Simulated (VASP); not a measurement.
Wanted: the native input for a VASP 6.6.1 run.

| Property | Result |
| --- | --- |
| Task | single point |
| Functional | LDA |
| Potentials or basis | VASP PAW LDA potentials, release 64 (La, N) |
| Cutoff | 600 eV |
| k mesh | 10 × 10 × 10 |
| Occupations | gaussian, width 0.05 eV |
| Spin | no spin polarisation |
| Dipole correction | no |
| Further INCAR settings | ALGO = Normal; EDIFF = 1e-06; NBANDS = 15 |

The structure of LaN lies in POSCAR:

```
LaN
1.0
    0.0000000000      2.8064599002      2.8064599002
    2.8064599002      0.0000000000      2.8064599002
    2.8064599002      2.8064599002      0.0000000000
La N
1 1
Direct
    0.0000000000      0.0000000000      0.0000000000
    0.2500000000      0.2500000000      0.2500000000
```

One way to write it, as run:

INCAR

```
ALGO     = Normal         # electronic algorithm
EDIFF    = 1E-6           # SCF threshold, eV
ENCUT    = 600            # plane-wave cutoff, eV
GGA_COMPAT= F            
ISIF     = 2              # what is computed and relaxed
ISMEAR   = 0              # smearing method
LASPH    = T              # aspherical terms in the spheres
LCHARG   = T              # write CHGCAR
LELF     = T              # ELF
LMAXMIX  = 6              # l up to which the mixer works
LREAL    = F              # projectors in reciprocal space
LVHAR    = T            
LWAVE    = F              # write WAVECAR
NBANDS   = 15             # bands
NELM     = 200            # most SCF steps
PREC     = Accurate       # precision mode
SIGMA    = 0.05           # smearing width, eV
```

KPOINTS

```
k-points
0
Gamma
  10 10 10
```

Potentials or basis: VASP PAW LDA potentials, release 64 (La, N).

Command:

```sh
$ cat potpaw_LDA.64/La/POTCAR potpaw_LDA.64/N/POTCAR > POTCAR
$ mpirun -np 1 vasp_std > vasp.out
```

Results of the run:

* Pressure: -5.1 GPa
* Band gap on the k mesh: 1.02 eV (least direct gap 2.12 eV)

Caveat: the cell stands under tension; spin-orbit coupling is left out, which moves the levels of the heavy elements.

It took 31 s on 1 thread of Intel Xeon 8481C, on a shared host, peak memory 0.19 GiB.
